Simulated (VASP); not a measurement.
A run of VASP 6.6.1 is set up as follows.

INCAR

```
ALGO = Fast ; EDIFF = 1E-6
ENCUT = 520 ; GGA = PE
ISIF = 2 ; ISMEAR = 0
IVDW = 12 ; LASPH = T
LCHARG = F ; LREAL = F
LWAVE = F ; NBANDS = 49
NELM = 100 ; PREC = Accurate
SIGMA = 0.1
```

The input KPOINTS:

```
k-points
0
Gamma
  6 6 10
```

The input POSCAR:

```
Hf3Si2
1.0
    6.9762151982      0.0000000000      0.0000000000
    0.0000000000      6.9762151982      0.0000000000
    0.0000000000      0.0000000000      3.6113887580
Hf Si
6 4
Direct
    0.6740018743      0.8259981257      0.5000000000
    0.8259981257      0.3259981257      0.5000000000
    0.3259981257      0.1740018743      0.5000000000
    0.1740018743      0.6740018743      0.5000000000
    0.5000000000      0.5000000000      0.0000000000
    0.0000000000      0.0000000000      0.0000000000
    0.6236059177      0.1236059177      0.0000000000
    0.8763940823      0.6236059177      0.0000000000
    0.1236059177      0.3763940823      0.0000000000
    0.3763940823      0.8763940823      0.0000000000
```

Potentials or basis: VASP PAW PBE potentials, release 64 (Hf_pv, Si).

Launch:

```console
$ cat potpaw_PBE.64/Hf_pv/POTCAR potpaw_PBE.64/Si/POTCAR > POTCAR
$ mpirun -np 1 vasp_std > vasp.out
```

Q: Estimate the dispersion energy per atom.

A: -0.484 eV.

Q: Predict the largest force.

A: 0.005 eV/Å.

Forces on the atoms (eV/Å):
```
Hf   0.002 -0.002  0.000
Hf  -0.002 -0.002  0.000
Hf  -0.002  0.002  0.000
Hf   0.002  0.002  0.000
Hf   0.000  0.000  0.000
Hf   0.000  0.000  0.000
Si  -0.004 -0.004  0.000
Si   0.004 -0.004  0.000
Si  -0.004  0.004  0.000
Si   0.004  0.004  0.000
```

The PBE+D3(BJ) single point behind this (10 atoms in its input) took 6.5 min on one MPI rank of Intel Xeon 6975P-C (Granite Rapids). The host was shared with other jobs.
